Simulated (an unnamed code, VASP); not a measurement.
One calculation of BP2, two programs

```xyz
6
Lattice="3.3029 0.0000 0.0000 1.3661 4.7542 0.0000 0.0680 1.4441 5.2997" Properties=species:S:1:pos:R:3 pbc="T T T"
B     1.7172    1.4653    4.4296
B     3.0199    4.7329    0.8701
P     2.3571    3.2002    3.7413
P     2.3800    2.9981    1.5584
P     1.4525    5.3388    3.7437
P     3.2845    0.8594    1.5560
```

Change from the starting cell: species swapped into the PI2 type (P-1, No. 2).

Alike in both runs: task relaxation of cell and atoms; functional PBE; k mesh 10 × 8 × 6; occupations gaussian, width 0.1 eV; no spin polarisation.

|  | VASP | unnamed code |
| --- | --- | --- |
| version | VASP 6.6.1 | unnamed code |
| potentials or method | VASP PAW PBE potentials, release 64 (B, P) | scalar-relativistic, plane waves, PAW |
| plane-wave cutoff (eV) | 600 | 420 |
| valence electrons in the cell | 26 | 26 |

```tsv
	VASP	unnamed code	unnamed code less VASP
gap on the k mesh at the Fermi level, each at its own relaxed structure (eV)	none	none	-
relaxed volume (Å³/atom)	13.93	13.95	+0.021
relaxed length of the cell vector where the two differ most in proportion (Å)	5.005	5.009	+0.0038
```

A gap of «none» marks a metal or a gap that the smearing closes.

How long it took:

|  | VASP | unnamed code |
| --- | --- | --- |
| wall time | not given | 169 s |
| run on | 1 core | 1 thread |
| processor | AMD EPYC 7R43 (Zen 3) | Intel Xeon at 2.7 GHz |
| launch command | `mpirun -np 1 vasp_std > vasp.out` | `dft run input.yaml --threads 1 --pin off --max-ram 2560MiB --backend cpu --events-out ev --progress --plain --runs-dir out` |

Each run was timed once on a host shared with other jobs, which can slow it. The unnamed code's time covers its whole relaxation, of 7 steps. The unnamed code was a development build. These times show the scale of the cost.
